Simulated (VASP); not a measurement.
# InSb (I-4m2) in VASP: notebook, part 2 of 2

VASP 6.6.1.

## 3. Single point, PBE

Input file INCAR:

```
  PREC = Accurate
  ENCUT = 500
  EDIFF = 1E-6
  ISMEAR = 0
  SIGMA = 0.01
  LREAL = F
  LASPH = T
  NELM = 120
  ALGO = Normal
  ISIF = 2
  LWAVE = F
  LCHARG = F
  GGA = PE
  NBANDS = 16
  GGA_COMPAT = F
```

Input file KPOINTS:

```
regular mesh
0
Gamma
  10 10 10
```

Input file POSCAR:

```
InSb
1.0
    0.0000000000      3.3009795943      3.3672399780
    3.3009795943      0.0000000000      3.3672399780
    3.3009795943      3.3009795943      0.0000000000
In Sb
1 1
Direct
    0.0000000000      0.0000000000      0.0000000000
    0.2500000000      0.2500000000      0.2500000000
```

Potentials or basis: VASP PAW PBE potentials, release 64 (In_d, Sb).

On the command line:

```bash
$ cat potpaw_PBE.64/In_d/POTCAR potpaw_PBE.64/Sb/POTCAR > POTCAR
$ mpirun -np 1 vasp_std > vasp.out
```

OUTCAR:

```text
PREC = Accurate
   ENCUT = 500
   EDIFF = 1E-6
   ISMEAR = 0
   LREAL = F
   LASPH = T
   NELM = 120
   ISIF = 2
   GGA = PE

 ion  position               nearest neighbor table
   1  0.000  0.000  0.000-   2 2.88   2 2.88   2 2.88   2 2.88
   2  0.250  0.250  0.250-   1 2.88   1 2.88   1 2.88   1 2.88

  LATTYP: Found a body centered tetragonal cell.
 ALAT       =     4.6682901114
 C/A-ratio  =     1.4426009942

  Lattice vectors:

 A1 = (  -3.3009795943,   0.0000000000,   3.3672399780)
 A2 = (   3.3009795943,   0.0000000000,   3.3672399780)
 A3 = (   0.0000000000,   3.3009795943,  -3.3672399780)

Analysis of symmetry for initial positions (statically):
=====================================================================
 Subroutine PRICEL returns:
 Original cell was already a primitive cell.

 Routine SETGRP: Setting up the symmetry group for a
 body centered tetragonal supercell.

 Subroutine GETGRP returns: Found  8 space group operations
 (whereof  8 operations were pure point group operations)
 out of a pool of 16 trial point group operations.

The static configuration has the point symmetry D_2d.

Analysis of symmetry for dynamics (positions and initial velocities):
=====================================================================
 Subroutine PRICEL returns:
 Original cell was already a primitive cell.

 Routine SETGRP: Setting up the symmetry group for a
 body centered tetragonal supercell.

 Subroutine GETGRP returns: Found  8 space group operations
 (whereof  8 operations were pure point group operations)
 out of a pool of 16 trial point group operations.

The dynamic configuration has the point symmetry D_2d.

 Subroutine INISYM returns: Found  8 space group operations
 (whereof  8 operations are pure point group operations),
 and found     1 'primitive' translations

----------------------------------------------------------------------------------------

                                     Primitive cell

  volume of cell :      73.3820

  direct lattice vectors                    reciprocal lattice vectors
     0.000000000  3.300979594  3.367239978    -0.151470188  0.151470188  0.148489565
     3.300979594  0.000000000  3.367239978     0.151470188 -0.151470188  0.148489565
     3.300979594  3.300979594  0.000000000     0.151470188  0.151470188 -0.148489565

  length of vectors
     4.715376056  4.715376056  4.668290111     0.260644560  0.260644560  0.260644560

  position of ions in fractional coordinates (direct lattice)
     0.000000000  0.000000000  0.000000000
     0.250000000  0.250000000  0.250000000

  ion indices of the primitive-cell ions
   primitive index   ion index
                 1           1
                 2           2

----------------------------------------------------------------------------------------

 KPOINTS: regular mesh

Automatic generation of k-mesh.
 Grid dimensions read from file:
 generate k-points for:   10   10   10

 Generating k-lattice:

  Cartesian coordinates                     Fractional coordinates (reciprocal lattice)
    -0.015147019  0.015147019  0.014848957     0.100000000  0.000000000  0.000000000
     0.015147019 -0.015147019  0.014848957     0.000000000  0.100000000  0.000000000
     0.015147019  0.015147019 -0.014848957    -0.000000000 -0.000000000  0.100000000

  Length of vectors
     0.026064456  0.026064456  0.026064456

  Shift w.r.t. Gamma in fractional coordinates (k-lattice)
     0.000000000  0.000000000  0.000000000

 Subroutine IBZKPT returns following result:
 ===========================================

 Found    102 irreducible k-points:

 Following reciprocal coordinates:
            Coordinates               Weight
  0.000000  0.000000  0.000000      1.000000
  0.100000 -0.000000  0.000000      8.000000
  0.200000 -0.000000  0.000000      8.000000
  0.300000  0.000000  0.000000      8.000000
  0.400000  0.000000  0.000000      8.000000
  0.500000  0.000000  0.000000      4.000000
[... 16 lines left out ...]
  0.300000  0.300000  0.000000      2.000000
  0.400000  0.300000  0.000000      8.000000
 [... further k-points ...]
   k-points           NKPTS =    102   k-points in BZ     NKDIM =    102   number of bands    NBANDS=     16
   number of dos      NEDOS =    301   number of ions     NIONS =      2
   total plane-waves  NPLWV =  46656
   dimension x,y,z NGX =    36 NGY =   36 NGZ =   36
   dimension x,y,z NGXF=    72 NGYF=   72 NGZF=   72
   ions per type =               1   1
   NGX,Y,Z   is equivalent  to a cutoff of  12.69, 12.69, 12.82 a.u.
   NGXF,Y,Z  is equivalent  to a cutoff of  25.38, 25.38, 25.64 a.u.
 SYSTEM =  unknown system
   PREC   = accura    normal or accurate (medium, high low for compatibility)
   ISTART =      0    job   : 0-new  1-cont  2-samecut
   ICHARG =      2    charge: 1-file 2-atom 10-const
   ISPIN  =      1    spin polarized calculation?
   LNONCOLLINEAR =      F non collinear calculations
   LSORBIT =      F    spin-orbit coupling
   LASPH  =      T    aspherical Exc in radial PAW
   ENCUT  =  500.0 eV  36.75 Ry    6.06 a.u.   8.60  8.60  8.51*2*pi/ulx,y,z
   NELM   =    120;   NELMIN=  2; NELMDL= -5     # of ELM steps
   EDIFF  = 0.1E-05   stopping-criterion for ELM
   LREAL  =      F    real-space projection
   EDIFFG = 0.1E-04   stopping-criterion for IOM
   NSW    =      0    number of steps for IOM
   IBRION =     -1    ionic relax: 0-MD 1-quasi-New 2-CG
   NFREE  =      0    steps in history (QN), initial steepest desc. (CG)
   ISIF   =      2    stress and relaxation
   ISYM   =      2    0-nonsym 1-usesym 2-fastsym
   POTIM  = 0.5000    time-step for ionic-motion
   TEBEG  =    0.0;   TEEND  =   0.0 temperature during run
   PSTRESS=    0.0 pullay stress
   NELECT =      18.0000    total number of electrons
   NUPDOWN=      -1.0000    fix difference up-down
   EMIN   =  10.00;   EMAX   =-10.00  energy-range for DOS
   EFERMI =   0.00;   METHOD = LEGACY
   ISMEAR =     0;   SIGMA  =   0.01  broadening in eV -4-tet -1-fermi 0-gaus
   EFERMI_NEDOS =   21; number of points for ismear=-14 and -15
   IALGO  =     38    algorithm
   IMIX   =      4    mixing-type and parameters
     AMIX     =   0.40;   BMIX     =  1.00
     AMIX_MAG =   1.60;   BMIX_MAG =  1.00
  volume/ion in A,a.u.               =      36.69       247.60
  Fermi-wavevector in a.u.,A,eV,Ry     =   1.024792  1.936576 14.288822  1.050199
  Thomas-Fermi vector in A             =   2.158598
   LORBIT       =      0    0 simple, 1 ext, 2 COOP (PROOUT), +10 PAW based schemes
   GGA     = PE    functional components
   LHFCALC =     F    Hartree Fock is set to
   AEXX    =    0.0000 exact exchange contribution
   IVDW    =     0    specifies the selected vdW correction
   LEPSILON=     F    determine dielectric tensor
   LRPA    =     F    only Hartree local field effects (RPA)
 non-spin polarized calculation
 Gauss-broadening in eV      SIGMA  =   0.01
  energy-cutoff  :      500.00
  volume of cell :       73.38
 maximum number of plane-waves:      1886
 NGX is ok and might be reduce to    36

 number of electron      18.0000007 magnetization

 Free energy of the ion-electron system (eV)
  ---------------------------------------------------
  ext. energy  EPLUGINS =         0.00000000
  ---------------------------------------------------
  free energy    TOTEN  =        -6.95042187 eV

  energy without entropy =       -6.95041059  energy(sigma->0) =       -6.95041623

 E-fermi :   4.3639     XC(G=0):  -8.3632

 val. band max:        4.3638615781   @ k =   0.0000   0.0000   0.0000
 cond. band min:       4.3638616672   @ k =   0.0000   0.0000   0.0000
 fundamental gap:      0.0000000890
 Fermi energy:         4.3638616227

 k-point     1 :       0.0000    0.0000    0.0000
  band No.  band energies     occupation
      1     -10.1313      2.00000
      2     -10.1270      2.00000
      3     -10.1270      2.00000
      4     -10.0646      2.00000
      5     -10.0610      2.00000
      6      -5.9255      2.00000
[... 8 lines left out ...]
     15      12.3101      0.00000
     16      12.5994      0.00000
[... 419 lines left out ...]
 k-point    24 :       0.4000    0.3000    0.0000
  band No.  band energies     occupation
      1     -10.1760      2.00000
      2     -10.1030      2.00000
      3     -10.1021      2.00000
      4     -10.0696      2.00000
      5     -10.0599      2.00000
      6      -4.7490      2.00000
[... 8 lines left out ...]
     15      13.7977      0.00000
     16      13.9871      0.00000

 [... further k-points ...]
[... 5 lines left out ...]
  --------------------------------------------------------------------------------------
  -------------------------------------------------------------------------------------
  Total       -0.0110275     -0.0110275     -0.2577437      0.0000000      0.0000000      0.0000000
  in kB       -0.2407681     -0.2407681     -5.6274141      0.0000000      0.0000000      0.0000000
  external PRESSURE =      -2.0363168 kB  Pullay stress =       0.0000000 kB

 VOLUME and BASIS-vectors are now :
 -----------------------------------------------------------------------------
  energy-cutoff  :      500.00
  volume of cell :       73.38
      direct lattice vectors                 reciprocal lattice vectors
     0.000000000  3.300979594  3.367239978    -0.151470188  0.151470188  0.148489565
     3.300979594  0.000000000  3.367239978     0.151470188 -0.151470188  0.148489565
     3.300979594  3.300979594  0.000000000     0.151470188  0.151470188 -0.148489565

 POSITION                                       TOTAL-FORCE (eV/Angst)
 -----------------------------------------------------------------------------------
      0.00000      0.00000      0.00000        -0.000000     -0.000000     -0.000000
      1.65049      1.65049      1.68362         0.000000      0.000000      0.000000
 -----------------------------------------------------------------------------------
    total drift:                               -0.000000     -0.000000      0.000000

  FREE ENERGIE OF THE ION-ELECTRON SYSTEM (eV)
  ---------------------------------------------------
  free  energy   TOTEN  =        -6.9504218693 eV

  energy  without entropy=       -6.9504105855  energy(sigma->0) =       -6.95041623
```

Wall time 3.2 min (1 thread of Intel Xeon 8259CL, shared host); peak memory 0.28 GiB.

Results:

- Free energy: -6.9504 eV
- Pressure: -0.2 GPa
- Band gap on the k mesh: zero (filled and empty bands touch)

Stress tensor (GPa, compression positive):
```
-0.02  0.00  0.00
 0.00 -0.02  0.00
 0.00  0.00 -0.56
```

Caveat: semilocal functionals underestimate gaps, and a narrow one can read as zero; spin-orbit coupling is left out, which moves the levels of the heavy elements.

## 4. Single point, PBE

Input file INCAR:

```
SYSTEM = InSb
ALGO = Normal
EDIFF = 1E-6
ENCUT = 500
GGA = PE
GGA_COMPAT = .False.
ISIF = 2
ISMEAR = 0
LASPH = .True.
LCHARG = .False.
LREAL = .False.
LWAVE = .False.
NBANDS = 16
NELM = 120
PREC = Accurate
SIGMA = 0.01
```

Input file KPOINTS:

```
k-points
0
Gamma
  10 10 10
  0 0 0
```

POSCAR is that of step 3.

On the command line:

```bash
$ cat potpaw_PBE.64/In_d/POTCAR potpaw_PBE.64/Sb/POTCAR > POTCAR
$ mpirun -np 1 vasp_std > vasp.out
```

Wall time 3.2 min (1 thread of Intel Xeon 8259CL, shared host); peak memory 0.28 GiB.

The run converged. Its results:

| Item | Value |
| --- | --- |
| Free energy | -6.9504 eV |
| Pressure | -0.2 GPa |
| Band gap on the k mesh | zero (filled and empty bands touch) |

Stress tensor (GPa, compression positive):
```
-0.02  0.00  0.00
 0.00 -0.02  0.00
 0.00  0.00 -0.56
```

Levels at points of the mesh, in eV from the Fermi level:
```
           k point  band 6  band 7  band 8  band 9  band 10  band 11  band 12  band 13
(0.00, 0.00, 0.00)  -10.29   -0.65   -0.10    0.00     0.00     2.92     2.92     2.97
(0.50, 0.00, 0.00)   -9.11   -5.31   -0.99   -0.87     0.38     3.72     3.81     6.09
(0.50, 0.50, 0.00)   -8.62   -5.69   -1.99   -1.99     1.42     1.50     7.66     7.66
(0.50, 0.00, 0.50)   -8.57   -5.61   -2.09   -2.08     1.28     1.41     7.63     7.70
```

Caveat: semilocal functionals underestimate gaps, and a narrow one can read as zero; spin-orbit coupling is left out, which moves the levels of the heavy elements.

## 5. Single point, PBE (strained cell)

Input file INCAR:

```
SYSTEM = InSb
PREC = Accurate
ENCUT = 500
EDIFF = 1E-6
ISMEAR = 0
SIGMA = 0.1
LREAL = .False.
LASPH = .True.
NELM = 120
ALGO = Normal
ISIF = 2
LWAVE = .False.
LCHARG = .False.
GGA = PE
NBANDS = 16
GGA_COMPAT = .False.
```

Input file KPOINTS:

```
Automatic mesh
0
Gamma
  10 10 10
  0 0 0
```

Input file POSCAR:

```
InSb
1.0
    0.0000000000      3.3050372690      3.3672399780
    3.3050372690      0.0000000000      3.3672399780
    3.3050372690      3.3050372690      0.0000000000
In Sb
1 1
Direct
    0.0000000000      0.0000000000      0.0000000000
    0.2500000000      0.2500000000      0.2500000000
```

On the command line:

```bash
$ cat potpaw_PBE.64/In_d/POTCAR potpaw_PBE.64/Sb/POTCAR > POTCAR
$ mpirun -np 1 vasp_std > vasp.out
```

Run time: 3.3 min. Hardware: 1 thread of Intel Xeon 8259CL, shared host; peak memory 0.28 GiB.

It converged, with:

```
Free energy            : -6.9505 eV
Pressure               : -0.3 GPa
Band gap on the k mesh : zero (filled and empty bands touch)
```

Stress tensor (GPa, compression positive):
```
-0.12  0.00  0.00
 0.00 -0.12  0.00
 0.00  0.00 -0.63
```

Levels at points of the mesh, in eV from the Fermi level:
```csv
k point,band 7,band 8,band 9,band 10,band 11,band 12
"(0.00, 0.00, 0.00)",-0.69,-0.11,-0.03,-0.03,2.90,2.90
"(0.50, 0.00, 0.00)",-5.33,-1.00,-0.89,0.35,3.70,3.78
"(0.50, 0.50, 0.00)",-5.70,-2.01,-2.01,1.39,1.48,7.62
"(0.50, 0.00, 0.50)",-5.62,-2.10,-2.09,1.26,1.39,7.59
```

Caveat: the cell differs from its parent crystal (strained cell); semilocal functionals underestimate gaps, and a narrow one can read as zero; spin-orbit coupling is left out, which moves the levels of the heavy elements.

## 6. Single point, PBE (strained cell)

Input file INCAR:

```
SYSTEM = InSb
PREC = Accurate
ENCUT = 500
EDIFF = 1E-6
ISMEAR = 0
SIGMA = 0.1
LREAL = .FALSE.
LASPH = .TRUE.
NELM = 120
ALGO = Normal
ISIF = 2
LWAVE = .FALSE.
LCHARG = .FALSE.
GGA = PE
NBANDS = 16
GGA_COMPAT = .FALSE.
```

Input file KPOINTS:

```
Automatic mesh
0
G
  10 10 10
  0 0 0
```

Input file POSCAR:

```
InSb
1.0
    0.0000000000      3.3028610256      3.3672399780
    3.3028610256      0.0000000000      3.3672399780
    3.3028610256      3.3028610256      0.0000000000
In Sb
1 1
Direct
    0.0000000000      0.0000000000      0.0000000000
    0.2500000000      0.2500000000      0.2500000000
```

Potentials or basis: VASP PAW PBE potentials, release 64 (In_d, Sb).

On the command line:

```bash
$ cat potpaw_PBE.64/In_d/POTCAR potpaw_PBE.64/Sb/POTCAR > POTCAR
$ mpirun -np 1 vasp_std > vasp.out
```

OUTCAR:

```text
SYSTEM = InSb
   PREC = Accurate
   ENCUT = 500
   EDIFF = 1E-6
   ISMEAR = 0
   LREAL = .FALSE.
   LASPH = .TRUE.
   NELM = 120
   ISIF = 2
   GGA = PE

 ion  position               nearest neighbor table
   1  0.000  0.000  0.000-   2 2.88   2 2.88   2 2.88   2 2.88
   2  0.250  0.250  0.250-   1 2.88   1 2.88   1 2.88   1 2.88

  LATTYP: Found a body centered tetragonal cell.
 ALAT       =     4.6709508570
 C/A-ratio  =     1.4417792356

  Lattice vectors:

 A1 = (  -3.3028610256,   0.0000000000,   3.3672399780)
[... 627 lines left out ...]
      4     -10.0791      2.00000
      5     -10.0692      2.00000
      6      -4.7554      2.00000
[... 8 lines left out ...]
     15      13.7822      0.00000
     16      13.9732      0.00000

 [... further k-points ...]
[... 5 lines left out ...]
  --------------------------------------------------------------------------------------
  -------------------------------------------------------------------------------------
  Total       -0.0318804     -0.0318804     -0.2721274      0.0000000     -0.0000000      0.0000000
  in kB       -0.6952642     -0.6952642     -5.9346911      0.0000000     -0.0000000      0.0000000
  external PRESSURE =      -2.4417398 kB  Pullay stress =       0.0000000 kB

 VOLUME and BASIS-vectors are now :
 -----------------------------------------------------------------------------
  energy-cutoff  :      500.00
  volume of cell :       73.47
      direct lattice vectors                 reciprocal lattice vectors
     0.000000000  3.302861026  3.367239978    -0.151383905  0.151383905  0.148489565
     3.302861026  0.000000000  3.367239978     0.151383905 -0.151383905  0.148489565
     3.302861026  3.302861026  0.000000000     0.151383905  0.151383905 -0.148489565

 POSITION                                       TOTAL-FORCE (eV/Angst)
 -----------------------------------------------------------------------------------
      0.00000      0.00000      0.00000        -0.000000     -0.000000      0.000000
      1.65143      1.65143      1.68362         0.000000      0.000000      0.000000
 -----------------------------------------------------------------------------------
    total drift:                               -0.000000     -0.000000      0.000000

  FREE ENERGIE OF THE ION-ELECTRON SYSTEM (eV)
  ---------------------------------------------------
  free  energy   TOTEN  =        -6.9505356702 eV

  energy  without entropy=       -6.9503319825  energy(sigma->0) =       -6.95043383
```

OSZICAR:

```text
N       E                     dE             d eps       ncg     rms          rms(c)
DAV:   1     0.111139817262E+03    0.11114E+03   -0.76516E+03  3272   0.106E+03
DAV:   2     0.142923745394E+00   -0.11100E+03   -0.10758E+03  3632   0.271E+02
DAV:   3    -0.683970119158E+01   -0.69826E+01   -0.69608E+01  4200   0.710E+01
DAV:   4    -0.703595929801E+01   -0.19626E+00   -0.19622E+00  4024   0.140E+01
DAV:   5    -0.704649911919E+01   -0.10540E-01   -0.10540E-01  5072   0.259E+00    0.367E+00
DAV:   6    -0.695824956411E+01    0.88250E-01   -0.15023E-01  4752   0.555E+00    0.214E+00
DAV:   7    -0.694857341972E+01    0.96761E-02   -0.59606E-02  4304   0.215E+00    0.583E-01
DAV:   8    -0.694977168754E+01   -0.11983E-02   -0.69186E-03  4376   0.910E-01    0.210E-01
DAV:   9    -0.695043264162E+01   -0.66095E-03   -0.89606E-04  4048   0.253E-01    0.692E-02
DAV:  10    -0.695048775164E+01   -0.55110E-04   -0.47934E-05  4456   0.449E-02    0.305E-02
DAV:  11    -0.695053370462E+01   -0.45953E-04   -0.82672E-05  3760   0.539E-02    0.215E-02
DAV:  12    -0.695053484149E+01   -0.11369E-05   -0.11905E-06  3888   0.701E-03    0.722E-03
DAV:  13    -0.695053567020E+01   -0.82870E-06   -0.16132E-06  3856   0.701E-03
   1 F= -.69505357E+01 E0= -.69504338E+01  d E =-.203688E-03
```

It took 3.2 min on 1 thread of Intel Xeon 8259CL, shared host; peak memory 0.28 GiB.

What came out:

```yaml
Free_energy: -6.9505 eV
Pressure: -0.2 GPa
Band_gap_on_the_k_mesh: zero (filled and empty bands touch)
```

Caveat: the cell differs from its parent crystal (strained cell); semilocal functionals underestimate gaps, and a narrow one can read as zero; spin-orbit coupling is left out, which moves the levels of the heavy elements.

## 7. The runs side by side

| cell | smearing | gap on the mesh (eV) | pressure (GPa) |
| --- | --- | --- | --- |
| a = 4.715, b = 4.715, c = 4.668 Å, angles 60.3, 60.3, 59.3°, 2 atoms | gaussian 0.1 eV | none | -0.2 |
| a = 4.715, b = 4.715, c = 4.668 Å, angles 60.3, 60.3, 59.3°, 2 atoms | gaussian 0.01 eV | none | -0.2 |
| a = 4.718, b = 4.718, c = 4.674 Å, angles 60.3, 60.3, 59.4°, 2 atoms | gaussian 0.1 eV | none | -0.3 |
| a = 4.717, b = 4.717, c = 4.671 Å, angles 60.3, 60.3, 59.4°, 2 atoms | gaussian 0.1 eV | none | -0.2 |

Alike in all rows: task single point; level PBE; potentials or basis VASP PAW PBE potentials, release 64 (In_d, Sb); no spin polarisation; k mesh 10 × 10 × 10; cutoff (eV) 500.

Caveats: semilocal functionals underestimate gaps, and a narrow one can read as zero; spin-orbit coupling is left out, which moves the levels of the heavy elements.

Absolute energies hang on the potentials; compare differences alone.

The gap in the log of VASP goes by the Fermi energy; the results here count the filled bands.